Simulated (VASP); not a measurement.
Wanted: the native input for a VASP 6.6.1 run.

```yaml
Task: single point
Functional: PBEsol
Potentials_or_basis: VASP PAW PBE potentials, release 64 (Mg, Se)
Cutoff: 600 eV
k_mesh: 7 × 7 × 4
Occupations: fermi-dirac, width 0.01 eV
Spin: no spin polarisation
Dipole_correction: no
Further_INCAR_settings: ALGO = Normal; EDIFF = 1e-06; NBANDS = 16
```

The structure of MgSe lies in POSCAR:

```
MgSe
1.0
    4.2494247646      0.0000000000      0.0000000000
   -2.1247123823      3.6801097976      0.0000000000
    0.0000000000      0.0000000000      6.8618629723
Mg Se
2 2
Direct
    0.6666666667      0.3333333333      0.4983122400
    0.3333333333      0.6666666667      0.9983122400
    0.6666666667      0.3333333333      0.8766877600
    0.3333333333      0.6666666667      0.3766877600
```

This cell differs from its parent crystal: volume scaled by 1.02.

These files were run (other wordings do the same):

INCAR

```
SYSTEM = MgSe
  PREC = Accurate
  ENCUT = 600
  EDIFF = 1E-6
  ISMEAR = -1
  SIGMA = 0.01
  LREAL = .FALSE.
  LASPH = .TRUE.
  NELM = 120
  ALGO = Normal
  ISIF = 2
  LWAVE = .FALSE.
  LCHARG = .FALSE.
  GGA = PS
  NBANDS = 16
  GGA_COMPAT = .FALSE.
```

KPOINTS

```
regular mesh
0
G
  7 7 4
  0 0 0
```

Potentials or basis: VASP PAW PBE potentials, release 64 (Mg, Se).

The run is started by

```bash
$ cat potpaw_PBE.64/Mg/POTCAR potpaw_PBE.64/Se/POTCAR > POTCAR
$ mpirun -np 1 vasp_std > vasp.out
```

Results of the run:

* Pressure: -1.1 GPa
* Largest force: 0.010 eV/Å
* Band gap on the k mesh: 2.44 eV, direct

Caveat: the PAW data sets were made with another functional, which shifts forces and pressure a little.

It took 32 s on 1 thread of Intel(R) Xeon(R) Platinum 8488C (Sapphire Rapids), with other jobs on the host, peak memory 0.26 GiB.
